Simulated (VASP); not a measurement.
# SiS2 (I-42d) in VASP: density of states with PBE

Aim: the density of states of SiS2 with PBE.

Everything below comes from runs of VASP 6.6.1. Logs are shortened: lines on timing, memory, paths and dates and some standing lists are left out, and cuts for length are marked.

### 1 The cell of the first run

It takes space group I-42d (No. 122, tetragonal). The conventional cell has a = 5.646 Å, b = 5.646 Å, c = 8.726 Å, α = 90.00°, β = 90.00°, γ = 90.00°. Si (site symmetry -4) has 4 S at 2.15 Å within 2.9 Å. S (site symmetry 2) has 2 Si at 2.15 Å within 2.9 Å.

### 2 Density of states, PBE

POSCAR

```
SiS2
1.0
   -2.8230612204      2.8230612204      4.3632001710
    2.8230612204     -2.8230612204      4.3632001710
    2.8230612204      2.8230612204     -4.3632001710
Si S
2 4
Direct
    0.0000000000      0.0000000000      0.0000000000
    0.7500000000      0.2500000000      0.5000000000
    0.3750000000      0.3389284095      0.4639284095
    0.6610715905      0.1250000000      0.0360715905
    0.8750000000      0.9110715905      0.5360715905
    0.0889284095      0.6250000000      0.9639284095
```

INCAR.step1

```
PREC = Accurate ; ENCUT = 400
EDIFF = 1E-6 ; ISMEAR = 0
SIGMA = 0.02 ; LREAL = False
LASPH = True ; NELM = 120
ALGO = Normal ; ISIF = 2
LWAVE = False ; LCHARG = True
GGA = PE ; NBANDS = 25
GGA_COMPAT = False ; NEDOS = 2001
LORBIT = 11
```

KPOINTS.step1

```
regular mesh
0
Gamma
  6 6 6
```

INCAR.step2

```
PREC = Accurate ; ENCUT = 400
EDIFF = 1E-6 ; ISMEAR = -5
SIGMA = 0.02 ; LREAL = False
LASPH = True ; NELM = 120
ALGO = Normal ; ISIF = 2
LWAVE = False ; LCHARG = False
GGA = PE ; LORBIT = 11
NEDOS = 2001 ; ICHARG = 11
GGA_COMPAT = False
```

KPOINTS.step2

```
regular mesh
0
Gamma
  9 9 9
```

Potentials or basis: VASP PAW PBE potentials, release 64 (Si, S).

On the command line:

```
cat potpaw_PBE.64/Si/POTCAR potpaw_PBE.64/S/POTCAR > POTCAR
cp INCAR.step1 INCAR
cp KPOINTS.step1 KPOINTS
mpirun -np 1 vasp_std > vasp.out
cp INCAR.step2 INCAR
cp KPOINTS.step2 KPOINTS
mpirun -np 1 vasp_std > vasp.out
```

OUTCAR:

```text
PREC = Accurate
   ENCUT = 400
   EDIFF = 1E-6
   ISMEAR = -5
   LREAL = False
   LASPH = True
   NELM = 120
   ISIF = 2
   GGA = PE
   LORBIT = 11
   ICHARG = 11

 ion  position               nearest neighbor table
   1  0.000  0.000  0.000-   5 2.15   4 2.15   3 2.15   6 2.15
   2  0.750  0.250  0.500-   4 2.15   3 2.15   5 2.15   6 2.15
   3  0.375  0.339  0.464-   1 2.15   2 2.15
   4  0.661  0.125  0.036-   2 2.15   1 2.15
   5  0.875  0.911  0.536-   1 2.15   2 2.15
   6  0.089  0.625  0.964-   1 2.15   2 2.15

  LATTYP: Found a body centered tetragonal cell.
 ALAT       =     5.6461224408
 C/A-ratio  =     1.5455563413

  Lattice vectors:

 A1 = (  -2.8230612204,   2.8230612204,   4.3632001710)
 A2 = (   2.8230612204,  -2.8230612204,   4.3632001710)
 A3 = (   2.8230612204,   2.8230612204,  -4.3632001710)

Analysis of symmetry for initial positions (statically):
=====================================================================
 Subroutine PRICEL returns:
 Original cell was already a primitive cell.

 Routine SETGRP: Setting up the symmetry group for a
 body centered tetragonal supercell.

 Subroutine GETGRP returns: Found  8 space group operations
 (whereof  4 operations were pure point group operations)
 out of a pool of 16 trial point group operations.

The static configuration has the point symmetry S_4 .
 The point group associated with its full space group is D_2d.

Analysis of symmetry for dynamics (positions and initial velocities):
=====================================================================
 Subroutine PRICEL returns:
 Original cell was already a primitive cell.

 Routine SETGRP: Setting up the symmetry group for a
 body centered tetragonal supercell.

 Subroutine GETGRP returns: Found  8 space group operations
 (whereof  4 operations were pure point group operations)
 out of a pool of 16 trial point group operations.

The dynamic configuration has the point symmetry S_4 .
 The point group associated with its full space group is D_2d.

 Subroutine INISYM returns: Found  8 space group operations
 (whereof  4 operations are pure point group operations),
 and found     1 'primitive' translations

----------------------------------------------------------------------------------------

                                     Primitive cell

  volume of cell :     139.0931

  direct lattice vectors                    reciprocal lattice vectors
    -2.823061220  2.823061220  4.363200171     0.000000000  0.177112702  0.114594788
     2.823061220 -2.823061220  4.363200171     0.177112702  0.000000000  0.114594788
     2.823061220  2.823061220 -4.363200171     0.177112702  0.177112702  0.000000000

  length of vectors
     5.914124199  5.914124199  5.914124199     0.210952304  0.210952304  0.250475185

  position of ions in fractional coordinates (direct lattice)
     0.000000000  0.000000000  0.000000000
     0.750000000  0.250000000  0.500000000
     0.375000000  0.338928409  0.463928409
     0.661071591  0.125000000  0.036071591
     0.875000000  0.911071591  0.536071591
     0.088928409  0.625000000  0.963928409

  ion indices of the primitive-cell ions
   primitive index   ion index
                 1           1
                 2           2
                 3           3
                 4           4
                 5           5
                 6           6

----------------------------------------------------------------------------------------

 KPOINTS: regular mesh

Automatic generation of k-mesh.
 Grid dimensions read from file:
 generate k-points for:    9    9    9

 Generating k-lattice:

  Cartesian coordinates                     Fractional coordinates (reciprocal lattice)
     0.000000000  0.019679189  0.012732754     0.111111111 -0.000000000  0.000000000
     0.019679189  0.000000000  0.012732754    -0.000000000  0.111111111  0.000000000
     0.019679189  0.019679189  0.000000000     0.000000000  0.000000000  0.111111111

  Length of vectors
     0.023439145  0.023439145  0.027830576

  Shift w.r.t. Gamma in fractional coordinates (k-lattice)
     0.000000000  0.000000000  0.000000000

 TETIRR: Found    939 inequivalent tetrahedra from     4374

 Subroutine IBZKPT returns following result:
 ===========================================

 Found     75 irreducible k-points:

 Following reciprocal coordinates:
            Coordinates               Weight
  0.000000  0.000000  0.000000      1.000000
  0.111111  0.000000  0.000000      8.000000
  0.222222  0.000000  0.000000      8.000000
  0.333333  0.000000  0.000000      8.000000
  0.444444  0.000000  0.000000      8.000000
  0.111111  0.111111  0.000000      8.000000
[... 16 lines left out ...]
 -0.333333  0.333333  0.000000      4.000000
  0.444444  0.444444  0.000000      8.000000
 [... further k-points ...]
   k-points           NKPTS =     75   k-points in BZ     NKDIM =     75   number of bands    NBANDS=     20
   number of dos      NEDOS =   2001   number of ions     NIONS =      6
   total plane-waves  NPLWV =  64000
   dimension x,y,z NGX =    40 NGY =   40 NGZ =   40
   dimension x,y,z NGXF=    80 NGYF=   80 NGZF=   80
   ions per type =               2   4
   NGX,Y,Z   is equivalent  to a cutoff of  11.24, 11.24, 11.24 a.u.
   NGXF,Y,Z  is equivalent  to a cutoff of  22.49, 22.49, 22.49 a.u.
 SYSTEM =  unknown system
   PREC   = accura    normal or accurate (medium, high low for compatibility)
   ISTART =      0    job   : 0-new  1-cont  2-samecut
   ICHARG =     11    charge: 1-file 2-atom 10-const
   ISPIN  =      1    spin polarized calculation?
   LNONCOLLINEAR =      F non collinear calculations
   LSORBIT =      F    spin-orbit coupling
   LASPH  =      T    aspherical Exc in radial PAW
   ENCUT  =  400.0 eV  29.40 Ry    5.42 a.u.   9.64  9.64  9.64*2*pi/ulx,y,z
   NELM   =    120;   NELMIN=  2; NELMDL=  0     # of ELM steps
   EDIFF  = 0.1E-05   stopping-criterion for ELM
   LREAL  =      F    real-space projection
   EDIFFG = 0.1E-04   stopping-criterion for IOM
   NSW    =      0    number of steps for IOM
   IBRION =     -1    ionic relax: 0-MD 1-quasi-New 2-CG
   NFREE  =      0    steps in history (QN), initial steepest desc. (CG)
   ISIF   =      2    stress and relaxation
   ISYM   =      2    0-nonsym 1-usesym 2-fastsym
   POTIM  = 0.5000    time-step for ionic-motion
   TEBEG  =    0.0;   TEEND  =   0.0 temperature during run
   PSTRESS=    0.0 pullay stress
   NELECT =      32.0000    total number of electrons
   NUPDOWN=      -1.0000    fix difference up-down
   EMIN   =  10.00;   EMAX   =-10.00  energy-range for DOS
   EFERMI =   0.00;   METHOD = LEGACY
   ISMEAR =    -5;   SIGMA  =   0.02  broadening in eV -4-tet -1-fermi 0-gaus
   EFERMI_NEDOS =   21; number of points for ismear=-14 and -15
   IALGO  =     38    algorithm
   IMIX   =      4    mixing-type and parameters
     AMIX     =   0.40;   BMIX     =  1.00
     AMIX_MAG =   1.60;   BMIX_MAG =  1.00
  volume/ion in A,a.u.               =      23.18       156.44
  Fermi-wavevector in a.u.,A,eV,Ry     =   1.003128  1.895637 13.691071  1.006265
  Thomas-Fermi vector in A             =   2.135660
   LORBIT       =     11    0 simple, 1 ext, 2 COOP (PROOUT), +10 PAW based schemes
   GGA     = PE    functional components
   LHFCALC =     F    Hartree Fock is set to
   AEXX    =    0.0000 exact exchange contribution
   IVDW    =     0    specifies the selected vdW correction
   LEPSILON=     F    determine dielectric tensor
   LRPA    =     F    only Hartree local field effects (RPA)
 non-spin polarized calculation
 Fermi weights with tetrahedron method with Bloechl corrections
  energy-cutoff  :      400.00
  volume of cell :      139.09
 maximum number of plane-waves:      2549

 number of electron      31.9999996 magnetization

 Free energy of the ion-electron system (eV)
  ---------------------------------------------------
  ext. energy  EPLUGINS =         0.00000000
  ---------------------------------------------------
  free energy    TOTEN  =       -31.13397874 eV

  energy without entropy =      -31.13397874  energy(sigma->0) =      -31.13397874

 E-fermi :   2.3303     XC(G=0):  -8.6289

 val. band max:        2.3212918227   @ k =  -0.3333   0.3333   0.3333
 cond. band min:       5.6302008884   @ k =   0.0000   0.0000   0.0000
 fundamental gap:      3.3089090657
 Fermi energy:         2.3302986122

 k-point     1 :       0.0000    0.0000    0.0000
  band No.  band energies     occupation
      1     -11.6571      2.00000
      2      -9.4178      2.00000
      3      -9.4178      2.00000
      4      -8.9486      2.00000
      5      -5.9703      2.00000
      6      -2.4147      2.00000
[... 12 lines left out ...]
     19       6.7769      0.00000
     20       7.8741      0.00000

 k-point     2 :       0.1111    0.0000    0.0000
  band No.  band energies     occupation
      1     -11.6151      2.00000
      2      -9.4732      2.00000
      3      -9.4286      2.00000
      4      -8.9993      2.00000
      5      -5.8769      2.00000
      6      -2.5563      2.00000
[... 12 lines left out ...]
     19       6.8178      0.00000
     20       7.7678      0.00000

 k-point     3 :       0.2222    0.0000    0.0000
  band No.  band energies     occupation
      1     -11.4949      2.00000
      2      -9.6524      2.00000
      3      -9.4510      2.00000
      4      -9.0955      2.00000
      5      -5.6428      2.00000
      6      -2.8193      2.00000
[... 12 lines left out ...]
     19       6.7834      0.00000
     20       7.5548      0.00000

 k-point     4 :       0.3333    0.0000    0.0000
  band No.  band energies     occupation
      1     -11.3207      2.00000
      2      -9.9174      2.00000
      3      -9.4685      2.00000
      4      -9.1735      2.00000
      5      -5.3727      2.00000
      6      -3.0291      2.00000
[... 12 lines left out ...]
     19       6.7336      0.00000
     20       7.3244      0.00000

 k-point     5 :       0.4444    0.0000    0.0000
  band No.  band energies     occupation
      1     -11.1627      2.00000
      2     -10.1388      2.00000
      3      -9.4751      2.00000
      4      -9.2182      2.00000
      5      -5.1889      2.00000
      6      -3.1374      2.00000
[... 12 lines left out ...]
     19       6.8682      0.00000
     20       7.2182      0.00000
[... 353 lines left out ...]
      6      -4.0251      2.00000
[... 12 lines left out ...]
     19       6.9293      0.00000
     20       7.1331      0.00000

 k-point    22 :      -0.4444    0.3333   -0.0000
  band No.  band energies     occupation
      1     -10.9990      2.00000
      2     -10.2913      2.00000
      3      -9.4761      2.00000
      4      -9.3053      2.00000
      5      -4.8984      2.00000
      6      -3.9132      2.00000
[... 12 lines left out ...]
     19       6.9139      0.00000
     20       7.3330      0.00000

 k-point    23 :      -0.3333    0.3333    0.0000
  band No.  band energies     occupation
      1     -11.1707      2.00000
      2     -10.0978      2.00000
      3      -9.4756      2.00000
      4      -9.2298      2.00000
      5      -5.1539      2.00000
      6      -3.6954      2.00000
[... 12 lines left out ...]
     19       7.0074      0.00000
     20       7.4544      0.00000

 k-point    24 :       0.4444    0.4444    0.0000
  band No.  band energies     occupation
      1     -10.6828      2.00000
      2     -10.6238      2.00000
      3      -9.4310      2.00000
      4      -9.4053      2.00000
      5      -4.4683      2.00000
      6      -4.3528      2.00000
[... 12 lines left out ...]
     19       7.0654      0.00000
     20       7.0927      0.00000

 [... further k-points ...]
[... 5 lines left out ...]
  --------------------------------------------------------------------------------------
  -------------------------------------------------------------------------------------
  Total       -0.1812306     -0.1812306     -0.1457517      0.0000000     -0.0000000      0.0000000
  in kB       -2.0875477     -2.0875477     -1.6788758      0.0000000     -0.0000000      0.0000000
  external PRESSURE =      -1.9513238 kB  Pullay stress =       0.0000000 kB

 VOLUME and BASIS-vectors are now :
 -----------------------------------------------------------------------------
  energy-cutoff  :      400.00
  volume of cell :      139.09
      direct lattice vectors                 reciprocal lattice vectors
    -2.823061220  2.823061220  4.363200171     0.000000000  0.177112702  0.114594788
     2.823061220 -2.823061220  4.363200171     0.177112702  0.000000000  0.114594788
     2.823061220  2.823061220 -4.363200171     0.177112702  0.177112702  0.000000000

 POSITION                                       TOTAL-FORCE (eV/Angst)
 -----------------------------------------------------------------------------------
      0.00000      0.00000      0.00000         0.000000     -0.000000     -0.000000
     -0.00000      2.82306      2.18160         0.000000     -0.000000      0.000000
      1.20787      1.41153      1.09080        -0.025902     -0.000000     -0.000000
     -1.41153      1.61520      3.27240         0.000000      0.025902     -0.000000
      1.61520      1.41153      5.45400         0.025902     -0.000000     -0.000000
      4.23459      1.20787     -1.09080         0.000000     -0.025902     -0.000000
 -----------------------------------------------------------------------------------
    total drift:                                0.000000      0.000000     -0.000000

  FREE ENERGIE OF THE ION-ELECTRON SYSTEM (eV)
  ---------------------------------------------------
  free  energy   TOTEN  =       -31.1339787415 eV

  energy  without entropy=      -31.1339787415  energy(sigma->0) =      -31.13397874

 total charge

# of ion       s       p       d       tot
------------------------------------------
    1        0.708   0.842   0.000   1.551
    2        0.708   0.842   0.000   1.551
    3        1.348   2.404   0.000   3.753
    4        1.348   2.404   0.000   3.753
    5        1.348   2.404   0.000   3.753
    6        1.348   2.404   0.000   3.753
--------------------------------------------------
tot          6.810  11.302   0.000  18.112
```

Run time: 4.2 min. Hardware: 1 thread of Intel Xeon 8259CL, shared host; peak memory 0.29 GiB.

Results:

* Valence electrons inside the program's atomic spheres: Si 1.55; S 3.75
